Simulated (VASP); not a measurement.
# Ni (I4/mmm) in VASP: single point with r2SCAN

Aim: the single point of Ni with r2SCAN.

Program: VASP 6.6.1. These are calculated values, not measurements. Logs are shortened: lines on timing, memory, paths and dates and some standing lists are left out, and cuts for length are marked.

### Step 1. The cell of the first run

Symmetry: I4/mmm, No. 139, tetragonal system. The conventional cell has a = 2.604 Å, b = 2.604 Å, c = 3.125 Å, α = 90.00°, β = 90.00°, γ = 90.00°. Within 3.2 Å of Ni (site symmetry 4/mmm) lie 14 Ni at 2.42 to 3.13 Å.

### Step 2. Single point, r2SCAN, collinear spin, ferromagnetic start

File POSCAR:

```
Ni
1.0
   -1.3021261110      1.3021261110      1.5625513332
    1.3021261110     -1.3021261110      1.5625513332
    1.3021261110      1.3021261110     -1.5625513332
Ni
1
Direct
    0.0000000000      0.0000000000      0.0000000000
```

File INCAR.step1:

```
SYSTEM = Ni
PREC = Accurate
ENCUT = 520
ISMEAR = 0
SIGMA = 0.15
LREAL = .FALSE.
LASPH = .TRUE.
NELM = 150
ISPIN = 2
MAGMOM = 0.78
LMAXMIX = 4
NBANDS = 15
GGA = PE
ALGO = Normal
EDIFF = 1E-4
LWAVE = .TRUE.
LCHARG = .FALSE.
```

File INCAR.step2:

```
SYSTEM = Ni
PREC = Accurate
ENCUT = 520
EDIFF = 1E-7
ISMEAR = 0
SIGMA = 0.15
LREAL = .FALSE.
LASPH = .TRUE.
NELM = 150
ALGO = Normal
ISIF = 2
LWAVE = .FALSE.
LCHARG = .FALSE.
ISPIN = 2
MAGMOM = 0.78
LORBIT = 11
LMAXMIX = 4
METAGGA = R2SCAN
LMIXTAU = .TRUE.
NBANDS = 15
ISTART = 1
```

File KPOINTS:

```
regular mesh
0
G
  26 26 26
  0 0 0
```

Potentials or basis: VASP PAW PBE potentials, release 64 (Ni).

Started as:

```sh
$ cat potpaw_PBE.64/Ni/POTCAR > POTCAR
$ cp INCAR.step1 INCAR
$ mpirun -np 1 vasp_std > vasp.out
$ cp INCAR.step2 INCAR
$ mpirun -np 1 vasp_std > vasp.out
```

OUTCAR:

```text
SYSTEM = Ni
   PREC = Accurate
   ENCUT = 520
   EDIFF = 1E-7
   ISMEAR = 0
   LREAL = .FALSE.
   LASPH = .TRUE.
   NELM = 150
   ISIF = 2
   ISPIN = 2
   LORBIT = 11
   METAGGA = R2SCAN
   ISTART = 1

 ion  position               nearest neighbor table
   1  0.000  0.000  0.000-

  LATTYP: Found a body centered tetragonal cell.
 ALAT       =     2.6042522220
 C/A-ratio  =     1.2000000000

  Lattice vectors:

 A1 = (  -1.3021261110,   1.3021261110,   1.5625513332)
 A2 = (   1.3021261110,  -1.3021261110,   1.5625513332)
 A3 = (   1.3021261110,   1.3021261110,  -1.5625513332)

Analysis of symmetry for initial positions (statically):
=====================================================================
 Subroutine PRICEL returns:
 Original cell was already a primitive cell.

 Routine SETGRP: Setting up the symmetry group for a
 body centered tetragonal supercell.

 Subroutine GETGRP returns: Found 16 space group operations
 (whereof 16 operations were pure point group operations)
 out of a pool of 16 trial point group operations.

The static configuration has the point symmetry D_4h.

Analysis of symmetry for dynamics (positions and initial velocities):
=====================================================================
 Subroutine PRICEL returns:
 Original cell was already a primitive cell.

 Routine SETGRP: Setting up the symmetry group for a
 body centered tetragonal supercell.

 Subroutine GETGRP returns: Found 16 space group operations
 (whereof 16 operations were pure point group operations)
 out of a pool of 16 trial point group operations.

The dynamic configuration has the point symmetry D_4h.

Analysis of structural, dynamic, and magnetic symmetry:
=====================================================================
 Subroutine PRICEL returns:
 Original cell was already a primitive cell.

 Routine SETGRP: Setting up the symmetry group for a
 body centered tetragonal supercell.

 Subroutine GETGRP returns: Found 16 space group operations
 (whereof 16 operations were pure point group operations)
 out of a pool of 16 trial point group operations.

The overall configuration has the point symmetry D_4h.

 Subroutine INISYM returns: Found 16 space group operations
 (whereof 16 operations are pure point group operations),
 and found     1 'primitive' translations

----------------------------------------------------------------------------------------

                                     Primitive cell

  volume of cell :      10.5974

  direct lattice vectors                    reciprocal lattice vectors
    -1.302126111  1.302126111  1.562551333     0.000000000  0.383987385  0.319989487
     1.302126111 -1.302126111  1.562551333     0.383987385  0.000000000  0.319989487
     1.302126111  1.302126111 -1.562551333     0.383987385  0.383987385  0.000000000

  length of vectors
     2.415084157  2.415084157  2.415084157     0.499839558  0.499839558  0.543040167

  position of ions in fractional coordinates (direct lattice)
     0.000000000  0.000000000  0.000000000

  ion indices of the primitive-cell ions
   primitive index   ion index
                 1           1

----------------------------------------------------------------------------------------

 KPOINTS: regular mesh

Automatic generation of k-mesh.
 Grid dimensions read from file:
 generate k-points for:   26   26   26

 Generating k-lattice:

  Cartesian coordinates                     Fractional coordinates (reciprocal lattice)
     0.000000000  0.014768746  0.012307288     0.038461538 -0.000000000  0.000000000
     0.014768746  0.000000000  0.012307288    -0.000000000  0.038461538  0.000000000
     0.014768746  0.014768746  0.000000000     0.000000000  0.000000000  0.038461538

  Length of vectors
     0.019224598  0.019224598  0.020886160

  Shift w.r.t. Gamma in fractional coordinates (k-lattice)
     0.000000000  0.000000000  0.000000000

 Subroutine IBZKPT returns following result:
 ===========================================

 Found   1330 irreducible k-points:

 Following reciprocal coordinates:
            Coordinates               Weight
  0.000000  0.000000  0.000000      1.000000
  0.038462  0.000000  0.000000      8.000000
  0.076923  0.000000  0.000000      8.000000
  0.115385 -0.000000  0.000000      8.000000
  0.153846 -0.000000  0.000000      8.000000
  0.192308  0.000000  0.000000      8.000000
[... 16 lines left out ...]
  0.346154  0.038462  0.000000     16.000000
  0.384615  0.038462  0.000000     16.000000
 [... further k-points ...]
   k-points           NKPTS =   1330   k-points in BZ     NKDIM =   1330   number of bands    NBANDS=     15
   number of dos      NEDOS =    301   number of ions     NIONS =      1
   total plane-waves  NPLWV =   5832
   dimension x,y,z NGX =    18 NGY =   18 NGZ =   18
   dimension x,y,z NGXF=    36 NGYF=   36 NGZF=   36
   ions per type =               1
   NGX,Y,Z   is equivalent  to a cutoff of  12.39, 12.39, 12.39 a.u.
   NGXF,Y,Z  is equivalent  to a cutoff of  24.78, 24.78, 24.78 a.u.
 SYSTEM =  Ni
   PREC   = accura    normal or accurate (medium, high low for compatibility)
   ISTART =      1    job   : 0-new  1-cont  2-samecut
   ICHARG =      0    charge: 1-file 2-atom 10-const
   ISPIN  =      2    spin polarized calculation?
   LNONCOLLINEAR =      F non collinear calculations
   LSORBIT =      F    spin-orbit coupling
   LASPH  =      T    aspherical Exc in radial PAW
   ENCUT  =  520.0 eV  38.22 Ry    6.18 a.u.   4.49  4.49  4.49*2*pi/ulx,y,z
   NELM   =    150;   NELMIN=  2; NELMDL=  0     # of ELM steps
   EDIFF  = 0.1E-06   stopping-criterion for ELM
   LREAL  =      F    real-space projection
   EDIFFG = 0.1E-05   stopping-criterion for IOM
   NSW    =      0    number of steps for IOM
   IBRION =     -1    ionic relax: 0-MD 1-quasi-New 2-CG
   NFREE  =      0    steps in history (QN), initial steepest desc. (CG)
   ISIF   =      2    stress and relaxation
   ISYM   =      2    0-nonsym 1-usesym 2-fastsym
   POTIM  = 0.5000    time-step for ionic-motion
   TEBEG  =    0.0;   TEEND  =   0.0 temperature during run
   PSTRESS=    0.0 pullay stress
   NELECT =      10.0000    total number of electrons
   NUPDOWN=      -1.0000    fix difference up-down
   EMIN   =  10.00;   EMAX   =-10.00  energy-range for DOS
   EFERMI =   0.00;   METHOD = LEGACY
   ISMEAR =     0;   SIGMA  =   0.15  broadening in eV -4-tet -1-fermi 0-gaus
   EFERMI_NEDOS =   21; number of points for ismear=-14 and -15
   IALGO  =     38    algorithm
   IMIX   =      4    mixing-type and parameters
     AMIX     =   0.40;   BMIX     =  1.00
     AMIX_MAG =   1.60;   BMIX_MAG =  1.00
  volume/ion in A,a.u.               =      10.60        71.51
  Fermi-wavevector in a.u.,A,eV,Ry     =   1.605738  3.034405 35.081190  2.578395
  Thomas-Fermi vector in A             =   2.702037
   LORBIT       =     11    0 simple, 1 ext, 2 COOP (PROOUT), +10 PAW based schemes
   METAGGA = R2SCAN    functional components
   LHFCALC =     F    Hartree Fock is set to
   AEXX    =    0.0000 exact exchange contribution
   IVDW    =     0    specifies the selected vdW correction
   LEPSILON=     F    determine dielectric tensor
   LRPA    =     F    only Hartree local field effects (RPA)
 spin polarized calculation
 Gauss-broadening in eV      SIGMA  =   0.15
  energy-cutoff  :      520.00
  volume of cell :       10.60
 maximum number of plane-waves:       305
 NGX is ok and might be reduce to    18

 number of electron       9.9999998 magnetization       0.7017822

 Free energy of the ion-electron system (eV)
  ---------------------------------------------------
  ext. energy  EPLUGINS =         0.00000000
  ---------------------------------------------------
  free energy    TOTEN  =       -11.89629586 eV

  energy without entropy =      -11.88002494  energy(sigma->0) =      -11.88816040

 E-fermi :   9.6457     XC(G=0): -14.5588

 val. band max:        9.6452362459   @ k =   0.5000   0.5000   0.5000
 cond. band min:       9.6464810471   @ k =  -0.3077   0.3846   0.0769
 fundamental gap:      0.0012448013
 Fermi energy:         9.6457481279

 spin component 1

 k-point     1 :       0.0000    0.0000    0.0000
  band No.  band energies     occupation
      1       0.0980      1.00000
      2       6.5356      1.00000
      3       6.5358      1.00000
      4       7.3895      1.00000
      5       7.4553      1.00000
      6       8.4421      1.00000
      7      35.0664      0.00000
      8      38.1996      0.00000
      9      38.1997      0.00000
     10      40.6761      0.00000
     11      41.3754      0.00000
     12      42.2975      0.00000
     13      42.2981      0.00000
     14      44.0825      0.00000
     15      47.2813      0.00000

 k-point     2 :       0.0385    0.0000    0.0000
  band No.  band energies     occupation
      1       0.1601      1.00000
      2       6.5351      1.00000
      3       6.5484      1.00000
      4       7.3856      1.00000
      5       7.4558      1.00000
      6       8.4331      1.00000
      7      34.8524      0.00000
      8      37.5696      0.00000
      9      38.0558      0.00000
     10      40.0253      0.00000
     11      41.7026      0.00000
     12      42.4098      0.00000
     13      42.7532      0.00000
     14      44.7183      0.00000
     15      46.6111      0.00000
[... 365 lines left out ...]
      3       7.1597      1.00000
      4       7.4928      1.00000
      5       8.3178      1.00000
      6       8.6840      1.00000
      7      19.6071      0.00000
      8      31.4579      0.00000
      9      33.6479      0.00000
     10      37.3731      0.00000
     11      39.7998      0.00000
     12      42.4126      0.00000
     13      45.8228      0.00000
     14      50.9621      0.00000
     15      53.3333      0.00000

 k-point    24 :       0.3846    0.0385    0.0000
  band No.  band energies     occupation
      1       4.1955      1.00000
      2       6.3214      1.00000
      3       7.4574      1.00000
      4       7.7321      1.00000
      5       8.4169      1.00000
      6       8.9389      1.00000
      7      18.0136      0.00000
      8      31.1906      0.00000
      9      33.2099      0.00000
     10      37.0892      0.00000
     11      39.8734      0.00000
     12      41.8907      0.00000
     13      46.3904      0.00000
     14      51.3270      0.00000
     15      53.9276      0.00000

 [... further k-points ...]

 spin component 2

 k-point     1 :       0.0000    0.0000    0.0000
  band No.  band energies     occupation
      1      -0.1361      1.00000
      2       7.8167      1.00000
      3       7.8169      1.00000
      4       8.2492      1.00000
      5       8.6497      1.00000
      6       9.1184      1.00000
      7      34.8639      0.00000
      8      38.2427      0.00000
      9      38.2428      0.00000
     10      40.8841      0.00000
     11      41.5321      0.00000
     12      42.6566      0.00000
     13      42.6569      0.00000
     14      44.1039      0.00000
     15      47.8701      0.00000

 k-point     2 :       0.0385    0.0000    0.0000
  band No.  band energies     occupation
      1      -0.0736      1.00000
      2       7.8145      1.00000
      3       7.8297      1.00000
      4       8.2499      1.00000
      5       8.6446      1.00000
      6       9.1090      1.00000
      7      34.6732      0.00000
      8      37.6283      0.00000
      9      38.1167      0.00000
     10      40.2384      0.00000
     11      41.8488      0.00000
     12      42.7502      0.00000
     13      43.0335      0.00000
     14      44.8103      0.00000
     15      47.1214      0.00000
[... 365 lines left out ...]
      3       7.7215      1.00000
      4       8.4027      1.00000
      5       9.3997      0.98981
      6       9.8053      0.06621
      7      19.9732      0.00000
      8      31.4778      0.00000
      9      33.8742      0.00000
     10      37.5457      0.00000
     11      39.9849      0.00000
     12      42.6885      0.00000
     13      45.9587      0.00000
     14      52.1107      0.00000
     15      54.8954      0.00000

 k-point    24 :       0.3846    0.0385    0.0000
  band No.  band energies     occupation
      1       4.6231      1.00000
      2       7.2665      1.00000
      3       8.0804      1.00000
      4       8.3515      1.00000
      5       9.5176      0.88649
      6      10.0195      0.00021
      7      18.4599      0.00000
      8      31.1941      0.00000
      9      33.4432      0.00000
     10      37.2612      0.00000
     11      40.0612      0.00000
     12      42.1517      0.00000
     13      46.5799      0.00000
     14      52.6262      0.00000
     15      55.6133      0.00000

 [... further k-points ...]

------------------------ aborting loop because EDIFF is reached ----------------------------------------

  FORCE on cell =-STRESS in cart. coord.  units (eV):
  Direction    XX          YY          ZZ          XY          YZ          ZX
  --------------------------------------------------------------------------------------
  -------------------------------------------------------------------------------------
  Total       -0.2731796     -0.2731796      0.4923953      0.0000000      0.0000000      0.0000000
  in kB      -41.3008018    -41.3008018     74.4430359      0.0000000      0.0000000      0.0000000
  external PRESSURE =      -2.7195226 kB  Pullay stress =       0.0000000 kB

 VOLUME and BASIS-vectors are now :
 -----------------------------------------------------------------------------
  energy-cutoff  :      520.00
  volume of cell :       10.60
      direct lattice vectors                 reciprocal lattice vectors
    -1.302126111  1.302126111  1.562551333     0.000000000  0.383987385  0.319989487
     1.302126111 -1.302126111  1.562551333     0.383987385  0.000000000  0.319989487
     1.302126111  1.302126111 -1.562551333     0.383987385  0.383987385  0.000000000

 POSITION                                       TOTAL-FORCE (eV/Angst)
 -----------------------------------------------------------------------------------
      0.00000      0.00000      0.00000         0.000000      0.000000      0.000000
 -----------------------------------------------------------------------------------
    total drift:                                0.000000      0.000000      0.000000

  FREE ENERGIE OF THE ION-ELECTRON SYSTEM (eV)
  ---------------------------------------------------
  free  energy   TOTEN  =       -11.8962958566 eV

  energy  without entropy=      -11.8800249407  energy(sigma->0) =      -11.88816040

 total charge

# of ion       s       p       d       tot
------------------------------------------
    1        0.523   0.538   8.335   9.396

 magnetization (x)

# of ion       s       p       d       tot
------------------------------------------
    1       -0.009  -0.039   0.768   0.721
```

Run time: 13 min. Hardware: 1 thread of Intel Xeon 6975P-C (Granite Rapids), shared host; peak memory 0.41 GiB.

Results:

* Free energy: -11.8963 eV
* Pressure: -0.3 GPa
* Net moment: 0.70 μB per cell
* Site moments: Ni +0.72 μB
* Valence electrons inside the program's atomic spheres: Ni 9.40

Caveat: the stress differs along the axes, from -4 to 7 GPa; the PAW data sets were made with another functional, which shifts forces and pressure a little.
